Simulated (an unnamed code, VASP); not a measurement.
**Two plane-wave programs on AlP**

Contents of POSCAR:

```
AlP
1.0
    0.0000000000      2.7534005762      2.7534005762
    2.7534005762      0.0000000000      2.7534005762
    2.7534005762      2.7534005762      0.0000000000
Al P
1 1
Direct
    0.0000000000      0.0000000000      0.0000000000
    0.2500000000      0.2500000000      0.2500000000
```

INCAR.step1

```
SYSTEM = AlP
PREC = Accurate
ENCUT = 550
ISMEAR = -1
SIGMA = 0.02
LREAL = .FALSE.
LASPH = .TRUE.
NELM = 120
NBANDS = 11
GGA = PE
ALGO = Normal
EDIFF = 1E-5
LWAVE = .TRUE.
LCHARG = .FALSE.
GGA_COMPAT = .FALSE.
```

File INCAR.step2:

```
SYSTEM = AlP
PREC = Accurate
ENCUT = 550
EDIFF = 1E-6
ISMEAR = -1
SIGMA = 0.02
LREAL = .FALSE.
LASPH = .TRUE.
NELM = 120
ALGO = Normal
ISIF = 2
LWAVE = .FALSE.
LCHARG = .FALSE.
METAGGA = R2SCAN
LMIXTAU = .TRUE.
NBANDS = 11
ISTART = 1
GGA_COMPAT = .FALSE.
```

The input KPOINTS:

```
regular mesh
0
G
  8 8 8
  0 0 0
```

Input for the unnamed code:

```yaml
crystal:
  lattice:
    - [0.0, 2.7534005762, 2.7534005762]
    - [2.7534005762, 0.0, 2.7534005762]
    - [2.7534005762, 2.7534005762, 0.0]
  atoms:
    - { symbol: Al, position: [0.0, 0.0, 0.0] }
    - { symbol: P, position: [0.25, 0.25, 0.25] }
basis:
  ecutwfc: 500
kpoints:
  mp_grid: { grid: [8, 8, 8] }
hamiltonian:
  xc: r2scan
scf:
  occupations: { method: fermi_dirac, width: 0.025 }
output:
  forces: true
  eigenvalues: true
  stress: true
```

Alike in both runs: task single point; functional r2SCAN; k mesh 8 × 8 × 8; no spin polarisation.

|  | VASP | unnamed code |
| --- | --- | --- |
| version | VASP 6.6.1 | unnamed code |
| potentials or method | VASP PAW PBE potentials, release 64 (Al, P) | scalar-relativistic, plane waves, PAW |
| plane-wave cutoff (eV) | 550 | 500 |
| occupations | fermi-dirac, width 0.02 eV | fermi-dirac, width 0.025 eV |
| valence electrons in the cell | 8 | 8 |

The unnamed code gave:

* gap on the k mesh at the Fermi level (eV): 1.95
* pressure (GPa): -1.3

**Question.** What did VASP give for the same quantities?

**Answer.** gap on the k mesh at the Fermi level (eV): 1.96; pressure (GPa): -1.6.

VASP's potentials were made for PBE, not for r2SCAN.

Run times:

|  | unnamed code | VASP |
| --- | --- | --- |
| wall time | 3.4 s | not given |
| run on | 1 thread | 1 core |
| processor | Arm Neoverse V1 | Intel Xeon 8259CL |
| launch command | `dft run input.yaml --threads 1 --pin off --max-ram 2560MiB --backend cpu --events-out ev --progress --plain --runs-dir out` | `mpirun -np 1 vasp_std > vasp.out` |

Each run was timed once on a shared host, so it is rough. A time includes anything else that the run computed. The unnamed code was a development build.
